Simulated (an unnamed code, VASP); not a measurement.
**KCl: VASP beside the unnamed code**

```
CELL_PARAMETERS angstrom
0.00000 3.14485 3.14485
3.14485 0.00000 3.14485
3.14485 3.14485 0.00000
ATOMIC_POSITIONS crystal
K 0.00000 0.00000 0.00000
Cl 0.50000 0.50000 0.50000
```

Alike in both runs: task single point; functional PBE-based screened hybrid with a share of 0.5 of exact exchange and HFSCREEN = 0.2078; k mesh 4 × 4 × 4; no spin polarisation.

|  | VASP | unnamed code |
| --- | --- | --- |
| version | VASP 6.6.1 | unnamed code |
| potentials or method | VASP PAW PBE potentials, release 64 (K_sv, Cl) | plane waves |
| plane-wave cutoff (eV) | 520 | 420 |
| occupations | gaussian, width 0.01 eV | fixed |
| valence electrons in the cell | 16 | 16 |

```csv
,VASP,unnamed code,unnamed code less VASP
gap on the k mesh at the Fermi level (eV),7.85,7.85,+0.006
pressure (GPa),0.2,0.2,-0.03
```

VASP's potentials were made for PBE, not for PBE-based screened hybrid. The unnamed code's warnings: stress exchange threshold loose, stress scf threshold loose.

The k mesh is coarse, so the values compare programs but aren't converged.

How long it took:

- unnamed code: 8.6 s of wall time on 4 threads of an Arm Neoverse N1, started by `dft run input.yaml --threads 4 --pin off --max-ram 3686MiB --backend cpu --events-out ev --progress --plain --runs-dir out`.

Each run was timed once on a host shared with other jobs, which can slow it. A time includes anything else that the run computed. The unnamed code was a development build. These times show the scale of the cost.
